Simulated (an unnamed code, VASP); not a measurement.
## One calculation of GaP, two programs

```
Ga P
1.0
     0.00000    2.75306    2.75306
     2.75306    0.00000    2.75306
     2.75306    2.75306    0.00000
Ga P
1 1
Direct
  0.00000 0.00000 0.00000
  0.25000 0.25000 0.25000
```

Alike in both runs: functional PBE; k mesh 12 × 12 × 12; occupations gaussian, width 0.02 eV; no spin polarisation.

The unnamed code relaxed the structure, and its values are those at the end. VASP's run is a single point on that final structure, the one shown.

|  | VASP | unnamed code |
| --- | --- | --- |
| version | VASP 6.6.1 | unnamed code |
| potentials or method | VASP PAW PBE potentials, release 64 (Ga_d, P) | scalar-relativistic, plane waves, PAW |
| plane-wave cutoff (eV) | 500 | 420 |
| valence electrons in the cell | 18 | 18 |

|  | VASP | unnamed code | unnamed code less VASP |
| --- | --- | --- | --- |
| gap on the k mesh at the Fermi level (eV) | 1.58 | 1.58 | +0.003 |
| least direct gap on the mesh (eV) | 1.58 | 1.58 | +0.003 |
| pressure (GPa) | -0.1 | 0.0 | +0.08 |

Time and hardware:

- unnamed code: 32 s of wall time on 1 thread of an Intel Xeon at 2.3 GHz, started by `dft run input.yaml --threads 1 --pin off --max-ram 3072MiB --backend cpu --events-out ev --progress --plain --runs-dir out`.

Each run was timed once on a host shared with other jobs, which can slow it. The unnamed code's time covers its whole relaxation, of 5 steps. The unnamed code was a development build.
